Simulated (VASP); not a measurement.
A run of VASP 6.6.1 is set up as follows.

The input INCAR:

```
PREC = Accurate
ENCUT = 500
EDIFF = 1E-6
ISMEAR = -1
SIGMA = 0.05
LREAL = F
LASPH = T
NELM = 120
ALGO = Normal
ISIF = 2
LWAVE = F
LCHARG = F
GGA = PS
NBANDS = 18
GGA_COMPAT = F
```

KPOINTS

```
regular mesh
0
Gamma
  6 6 6
```

Contents of POSCAR:

```
BiTe
1.0
    2.4227077728      1.3987509848      3.3172919545
   -2.4227077728      1.3987509848      3.3172919545
    0.0000000000     -2.7975019696      3.3172919545
Bi Te
1 1
Direct
    0.5000000000      0.5000000000      0.5000000000
    0.0000000000      0.0000000000      0.0000000000
```

Potentials or basis: VASP PAW PBE potentials, release 64 (Bi_d, Te).

Command:

```console
$ cat potpaw_PBE.64/Bi_d/POTCAR potpaw_PBE.64/Te/POTCAR > POTCAR
$ mpirun -np 1 vasp_std > vasp.out
```

Question: Predict the pressure.

Answer: -2.6 GPa.

Question: Predict the band gap on the k mesh.

Answer: Zero (an odd number of electrons rules out a gap without spin polarisation).

Caveat: the PAW data sets were made with another functional, which shifts forces and pressure a little; spin-orbit coupling is left out, which moves the levels of the heavy elements; an odd number of electrons without spin polarisation forces a metal; a magnetic or distorted state may lie lower.

Cost: the PBEsol single point behind this (2 atoms in its input) took 18 s (wall time) on one MPI rank of Intel Xeon 8481C. The host was shared with other jobs.
